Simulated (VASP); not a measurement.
Ta2Si, 6 atoms in the cell. The typed cell holds 6 atoms: a = 5.054 Å, b = 4.996 Å, c = 5.042 Å, α = 103.36°, β = 105.83°, γ = 120.21°. 

```yaml
Program: VASP 6.6.1
Task: single point
Functional: r2SCAN
Potentials_or_basis: VASP PAW PBE potentials, release 64 (Ta_pv, Si)
Cutoff: 520 eV
k_mesh: 1 × 1 × 1
Occupations: gaussian, width 0.1 eV
Spin: no spin polarisation
Dipole_correction: no
Further_INCAR_settings: ALGO = Normal; EDIFF = 1e-07; NBANDS = 35
```

Potentials or basis: VASP PAW PBE potentials, release 64 (Ta_pv, Si).

Launch:

```bash
$ cat potpaw_PBE.64/Ta_pv/POTCAR potpaw_PBE.64/Si/POTCAR > POTCAR
$ cp INCAR.step1 INCAR
$ mpirun -np 1 vasp_gam > vasp.out
$ cp INCAR.step2 INCAR
$ mpirun -np 1 vasp_gam > vasp.out
```

Hardware: 1 thread of AMD EPYC 9R14 (Zen 4) (shared host).

Q: Estimate the wall time of this run.

A: Wall time 30 s on 1 thread of AMD EPYC 9R14 (Zen 4), with other jobs on the host, peak memory 0.21 GiB. Counts: k points 1.
